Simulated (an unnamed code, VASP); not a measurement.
**Two plane-wave programs on Rb3Cl**

```
CELL_PARAMETERS angstrom
-2.92383 2.92383 7.16411
2.92383 -2.92383 7.16411
2.92383 2.92383 -7.16411
ATOMIC_POSITIONS crystal
Rb 0.50000 0.50000 0.00000
Rb 0.25000 0.75000 0.50000
Rb 0.75000 0.25000 0.50000
Cl 0.00000 0.00000 0.00000
```

Alike in both runs: functional PBE; k mesh 6 × 6 × 6; occupations gaussian, width 0.1 eV; no spin polarisation.

The unnamed code relaxed the structure, and its values are those at the end. VASP's run is a single point on that final structure, the one shown.

|  | VASP | unnamed code |
| --- | --- | --- |
| version | VASP 6.6.1 | unnamed code |
| potentials or method | VASP PAW PBE potentials, release 64 (Rb_sv, Cl) | scalar-relativistic, plane waves, PAW |
| plane-wave cutoff (eV) | 520 | 420 |
| valence electrons in the cell | 34 | 34 |

```tsv
	VASP	unnamed code	unnamed code less VASP
gap on the k mesh at the Fermi level (eV)	none	none	-
pressure (GPa)	0.0	0.0	+0.01
```

A gap of «none» marks a metal or a gap that the smearing closes. The functional is the same, so the differences come from potentials, cutoffs and numerics.

Time and hardware:

- unnamed code: 27 s of wall time on 1 thread of an Intel Xeon 6975P-C (Granite Rapids), started by `dft run input.yaml --threads 1 --pin off --max-ram 2560MiB --backend cpu --events-out ev --progress --plain --runs-dir out`.

Each time is that of a single run on a host shared with other jobs, which can slow it. The unnamed code's time covers its whole relaxation, of 9 steps. The unnamed code was a development build. These times show the scale of the cost.
